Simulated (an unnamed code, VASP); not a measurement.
# One calculation of Mo, two programs

File INCAR:

```
SYSTEM = Mo
ALGO     = Normal         ! electronic algorithm
EDIFF    = 1E-6           ! SCF threshold, eV
EDIFFG   = -0.002         ! ionic threshold
ENCUT    = 600            ! plane-wave cutoff, eV
IBRION   = 2              ! ionic algorithm
ISIF     = 3              ! what is computed and relaxed
ISMEAR   = 0              ! smearing method
LASPH    = .TRUE.         ! aspherical terms in the spheres
LCHARG   = .FALSE.        ! write CHGCAR
LREAL    = .FALSE.        ! projectors in reciprocal space
LWAVE    = .FALSE.        ! write WAVECAR
NELM     = 80             ! most SCF steps
NSW      = 100            ! ionic steps
PREC     = Accurate       ! precision mode
SIGMA    = 0.1            ! smearing width, eV
```

Contents of KPOINTS:

```
k-points
0
G
  16 16 16
  0 0 0
```

The input POSCAR:

```
Mo
1.0
   -1.5561832938      1.5561832938      1.5561832938
    1.5561832938     -1.5561832938      1.5561832938
    1.5561832938      1.5561832938     -1.5561832938
Mo
1
Direct
    0.0000000000      0.0000000000      0.0000000000
```

Input for the unnamed code:

```yaml
crystal:
  lattice:
    - [-1.5561832938, 1.5561832938, 1.5561832938]
    - [1.5561832938, -1.5561832938, 1.5561832938]
    - [1.5561832938, 1.5561832938, -1.5561832938]
  atoms:
    - { symbol: Mo, position: [0.0, 0.0, 0.0] }
basis:
  ecutwfc: 420
kpoints:
  mp_grid: { grid: [16, 16, 16] }
hamiltonian:
  xc: lda
  pseudopotentials: { kind: paw, paw: { folder: soft_1 } }
scf:
  occupations: { method: gaussian, width: 0.1 }
output:
  forces: true
  stress: true
  eigenvalues: true
relax:
  adjacent_minimum: "off"
  f_tol: 0.002
  max_steps: 80
  cell: { stress_tol: 0.02 }
```

Alike in both runs: task relaxation of cell and atoms; functional LDA; k mesh 16 × 16 × 16; occupations gaussian, width 0.1 eV; no spin polarisation.

|  | VASP | unnamed code |
| --- | --- | --- |
| version | VASP 6.6.1 | unnamed code |
| potentials or method | VASP PAW LDA potentials, release 64 (Mo_sv), cutoff 600 eV | scalar-relativistic, plane waves, PAW |
| valence electrons in the cell | 14 | 14 |

|  | VASP | unnamed code | unnamed code less VASP |
| --- | --- | --- | --- |
| gap on the k mesh at the Fermi level, each at its own relaxed structure (eV) | none | none | - |
| relaxed volume (Å³/atom) | 15.11 | 15.05 | -0.058 |
| relaxed cell length with the largest relative difference (Å) | 2.698 | 2.694 | -0.0035 |

LDA's correlation is that of Perdew and Zunger in VASP and of Perdew and Wang (1992) in the unnamed code. A gap of «none» marks a metal or a gap that the smearing closes.

Run times:

- unnamed code: 6.2 s of wall time on 3 threads of an Intel Xeon at 2.6 GHz (Ice Lake), started by `dft run input.yaml --threads 3 --pin off --max-ram 6144MiB --backend cpu --events-out ev --progress --plain --runs-dir out`.

Each run was timed once on a shared host, so it is rough. The unnamed code's time covers its whole relaxation, of 4 steps. The unnamed code was a development build.
